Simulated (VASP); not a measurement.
Input of a VASP 6.6.1 run:

The input INCAR:

```
ALGO = Normal
EDIFF = 1E-7
EDIFFG = -0.01
ENCUT = 600
GGA = PE
IBRION = 2
ISIF = 4
ISMEAR = 0
LASPH = T
LCHARG = F
LREAL = F
LWAVE = F
NELM = 60
NSW = 50
PREC = Accurate
SIGMA = 0.02
```

Contents of KPOINTS:

```
k-points
0
Gamma
  10 10 10
```

The input POSCAR:

```
TiO2
1.0
   -1.8804189948      1.8804189948      4.7995287819
    1.8804189948     -1.8804189948      4.7995287819
    1.8804189948      1.8804189948     -4.7995287819
Ti O
2 4
Direct
    0.0000000000      0.0000000000      0.0000000000
    0.7500000000      0.2500000000      0.5000000000
    0.2064947467      0.2064947467      0.0000000000
    0.9564947467      0.4564947467      0.5000000000
    0.5435052533      0.0435052533      0.5000000000
    0.7935052533      0.7935052533      0.0000000000
```

Potentials or basis: VASP PAW PBE potentials, release 64 (Ti_sv, O).

Run with:

```console
$ cat potpaw_PBE.64/Ti_sv/POTCAR potpaw_PBE.64/O/POTCAR > POTCAR
$ mpirun -np 1 vasp_std > vasp.out
```

Question: Predict the band gap on the k mesh.

Answer: 2.09 eV (least direct gap 2.45 eV).

The path:
| step | energy change (eV) | largest force (eV/Å) | pressure (GPa) | volume (Å³) |
| --- | --- | --- | --- | --- |
| 1 | 0.0000 | 0.1871 | 7.20 | 67.88 |
| 2 | -0.0035 | 0.0246 | 6.72 | 67.88 |
| 3 | -0.0035 | 0.0192 | 6.71 | 67.88 |
| 4 | -0.0060 | 0.0156 | 6.48 | 67.88 |
| 5 | -0.0089 | 0.0077 | 5.98 | 67.88 |

A k mesh can miss the band edges.

Timing: the PBE cell relaxation behind this (6 atoms in its input) took 21 min on one MPI rank of Intel Xeon Platinum 8488C (Sapphire Rapids). The host was shared with other jobs.
